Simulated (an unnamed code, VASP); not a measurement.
**Two plane-wave programs on Pt**

Contents of INCAR:

```
SYSTEM = Pt
  ALGO = Normal
  EDIFF = 1E-7
  ENCUT = 520
  GGA = CA
  ISIF = 2
  ISMEAR = 0
  LASPH = .TRUE.
  LCHARG = .FALSE.
  LREAL = .FALSE.
  LWAVE = .FALSE.
  NBANDS = 11
  NELM = 100
  PREC = Accurate
  SIGMA = 0.15
```

File KPOINTS:

```
k-points
0
G
  20 20 20
  0 0 0
```

The input POSCAR:

```
Pt
1.0
    0.2920150933      2.0733071621      2.0733071621
    2.0733071621      0.2920150933      2.0733071621
    2.0733071621      2.0733071621      0.2920150933
Pt
1
Direct
    0.0000000000      0.0000000000      0.0000000000
```

Input for the unnamed code:

```yaml
crystal:
  lattice:
    - [0.2920150933, 2.0733071621, 2.0733071621]
    - [2.0733071621, 0.2920150933, 2.0733071621]
    - [2.0733071621, 2.0733071621, 0.2920150933]
  atoms:
    - { symbol: Pt, position: [0.0, 0.0, 0.0] }
basis:
  ecutwfc: 420
kpoints:
  mp_grid: { grid: [20, 20, 20] }
hamiltonian:
  xc: lda
  pseudopotentials: { kind: paw, paw: { folder: soft_1 } }
scf:
  occupations: { method: gaussian, width: 0.15 }
output:
  forces: true
  stress: true
  eigenvalues: true
```

Change from the starting cell: equal engineering shear yz, xz and xy +0.1500, equal normal strain along x, y and z -0.0100.

Alike in both runs: task single point; functional LDA; k mesh 20 × 20 × 20; occupations gaussian, width 0.15 eV; no spin polarisation.

```csv
,VASP,unnamed code
version,VASP 6.6.1,unnamed code
potentials or method,"VASP PAW LDA potentials, release 64 (Pt), cutoff 520 eV","scalar-relativistic, plane waves, PAW"
valence electrons in the cell,10,18
```

|  | VASP | unnamed code | unnamed code less VASP |
| --- | --- | --- | --- |
| gap on the k mesh at the Fermi level (eV) | none | none | - |
| pressure (GPa) | 39.1 | 38.1 | -1.06 |
| traceless stress, the component that is largest in VASP (GPa) | -24.06 | -23.61 | +0.442 |

LDA's correlation is that of Perdew and Zunger in VASP and of Perdew and Wang (1992) in the unnamed code. A gap of «none» marks a metal or a gap that the smearing closes. Both programs put the cell under a high pressure, so it lies far from rest at this level. VASP's potentials hold 10 valence electrons a cell and the unnamed code's 18, so a difference there can come from the potentials and not from the codes.

Spin-orbit coupling is off throughout.

How long it took:

- unnamed code: 4.9 s of wall time on 1 thread of an Intel Xeon 6975P-C (Granite Rapids), started by `dft run input.yaml --threads 1 --pin off --max-ram 2048MiB --backend cpu --events-out ev --progress --plain --runs-dir out`.

Each run was timed once on a shared host, so it is rough. A run may also have computed things that aren't shown. The unnamed code was a development build. These times show the scale of the cost.
